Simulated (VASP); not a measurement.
The system is Ge2Sb2O.

```
Ge Sb O
1.0
    -2.24486    2.24486    5.62348
     2.24486   -2.24486    5.62348
     2.24486    2.24486   -5.62348
Ge Sb O
2 2 1
Cartesian
  0.0000 2.2449 2.8117
  2.2449 0.0000 2.8117
  0.0000 2.2449 0.0000
  2.2449 0.0000 0.0000
  0.0000 0.0000 0.0000
```

The cell was generated, and may not be a known phase.

- Program: VASP 6.6.1
- Task: relaxation of cell and atoms
- Functional: PBE
- Potentials or basis: VASP PAW PBE potentials, release 64 (Ge_d, Sb, O)
- Cutoff: 600 eV
- k mesh: 6 × 6 × 6
- Occupations: gaussian, width 0.1 eV
- Spin: no spin polarisation

At the start: pressure 0.3 GPa; volume 22.67 Å³/atom.

Q: Where does the relaxation end?

A: Over 3 steps the energy falls by 3.8 meV/atom and the volume is 22.81 Å³/atom (+0.6 %); space group I4/mmm (No. 139, to 0.1 Å) before and after.

The path:
```csv
step,energy change (eV),largest force (eV/Å),pressure (GPa),volume (Å³)
1,0.0000,0.0000,0.33,113.36
2,-0.0190,0.0000,0.15,114.11
3,-0.0192,0.0000,0.14,114.04
```

Final structure:
```yaml
crystal:
  lattice:
    - [-2.23301, 2.23301, 5.71783]
    - [2.23301, -2.23301, 5.71783]
    - [2.23301, 2.23301, -5.71783]
  atoms:
    - { symbol: Ge, position: [0.75000, 0.25000, 0.50000] }
    - { symbol: Ge, position: [0.25000, 0.75000, 0.50000] }
    - { symbol: Sb, position: [0.50000, 0.00000, 0.50000] }
    - { symbol: Sb, position: [0.00000, 0.50000, 0.50000] }
    - { symbol: O, position: [0.00000, 0.00000, 0.00000] }
```

Cost: the PBE cell relaxation behind this (5 atoms in its input) took 5.4 min on one MPI rank of Intel Xeon 6975P-C (Granite Rapids). Command: `mpirun -np 1 vasp_std > vasp.out`. The host was shared with other jobs, which can slow a run.
